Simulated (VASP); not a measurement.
A run of VASP 6.6.1:

File INCAR:

```
PREC = Accurate
ENCUT = 820
EDIFF = 1E-6
ISMEAR = 0
SIGMA = 0.1
LREAL = False
LASPH = True
NELM = 120
ALGO = Normal
ISIF = 2
LWAVE = False
LCHARG = False
NBANDS = 33
GGA_COMPAT = False
```

Contents of KPOINTS:

```
Automatic mesh
0
Gamma
  10 10 5
```

File POSCAR:

```
CuO
1.0
    2.0166141570     -2.0133314620      0.1569174395
    2.0166141570      2.0133314620      0.1569174395
   -0.3930693374      0.0000000000      5.0262027757
Cu O
2 2
Direct
    0.5000000000      0.0000000000      0.5000000000
    0.0000000000      0.5000000000      0.0000000000
    0.4999132923      0.5000867077      0.7500000000
    0.5000867077      0.4999132923      0.2500000000
```

Potentials or basis: VASP PAW LDA potentials, release 64 (Cu_sv_GW, O).

The run is started by

```console
$ cat potpaw_LDA.64/Cu_sv_GW/POTCAR potpaw_LDA.64/O/POTCAR > POTCAR
$ mpirun -np 1 vasp_std > vasp.out
```

Hardware: 1 thread of Intel(R) Xeon(R) 6975P-C (Granite Rapids), with other jobs on the host.

Question: How long does it take, and how much memory?

Answer: Wall time 2.6 min on 1 thread of Intel(R) Xeon(R) 6975P-C (Granite Rapids), on a shared host, peak memory 0.44 GiB. Counts: scf iterations 14, k points 141.
